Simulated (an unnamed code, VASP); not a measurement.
## Two plane-wave programs on Co

The input INCAR:

```
PREC = Accurate ; ENCUT = 520
EDIFF = 1E-7 ; ISMEAR = -1
SIGMA = 0.05 ; LREAL = False
LASPH = True ; NELM = 150
ALGO = Normal ; ISIF = 2
LWAVE = False ; LCHARG = True
ISPIN = 2 ; MAGMOM = 1.713 1.713
LORBIT = 11 ; LMAXMIX = 4
GGA = RE ; LELF = True
LVHAR = True ; NBANDS = 20
```

The input KPOINTS:

```
Automatic mesh
0
Gamma
  18 18 9
```

The input POSCAR:

```
Co
1.0
   -1.6165732127      1.3291785767      1.1851387774
    1.3291785767     -1.6165732127      1.1851387774
    3.0010564092      3.0010564092     -1.7115025796
Co
2
Direct
    0.9584519035      0.0415480965      1.0000000000
    0.7915480965      0.2084519035      0.5000000000
```

Input for the unnamed code:

```yaml
crystal:
  lattice:
    - [-1.6165732127, 1.3291785767, 1.1851387774]
    - [1.3291785767, -1.6165732127, 1.1851387774]
    - [3.0010564092, 3.0010564092, -1.7115025796]
  atoms:
    - { symbol: Co, position: [0.9584519035, 0.0415480965, 1.0], spin: 1.713 }
    - { symbol: Co, position: [0.7915480965, 0.2084519035, 0.5], spin: 1.713 }
hamiltonian:
  xc: revpbe
  pseudopotentials:
    kind: paw
    paw:
      Co: "pseudopotentials/Co.paw"
basis:
  ecutwfc: 420
  fft_grid_basis: typed
kpoints:
  mp_grid: { grid: [18, 18, 9], shift: [0, 0, 0] }
magnetization:
  spin_polarized: true
scf:
  occupations: { method: fermi_dirac, width: 0.05 }
  lower_state_search: "off"
output:
  stress: true
```

Alike in both runs: task single point; functional revPBE; k mesh 18 × 18 × 9; occupations fermi-dirac, width 0.05 eV; collinear spin.

|  | VASP | unnamed code |
| --- | --- | --- |
| version | VASP 6.6.1 | unnamed code |
| potentials or method | VASP PAW PBE potentials, release 64 (Co) | plane waves (420 eV) with PAW, scalar-relativistic |
| plane-wave cutoff (eV) | 520 | 420 |
| valence electrons in the cell | 18 | 34 |

|  | VASP | unnamed code | unnamed code less VASP |
| --- | --- | --- | --- |
| net moment per atom (μB) | 1.55 | 1.55 | +0.003 |
| size of the moment on the site where the two differ most (μB) | 1.55 | 1.62 | +0.072 |

VASP's potentials were made for PBE, not for revPBE. Site moments also hang on the region over which each program counts them. VASP's potentials hold 18 valence electrons a cell and the unnamed code's 34, so a difference there can come from the potentials and not from the codes.
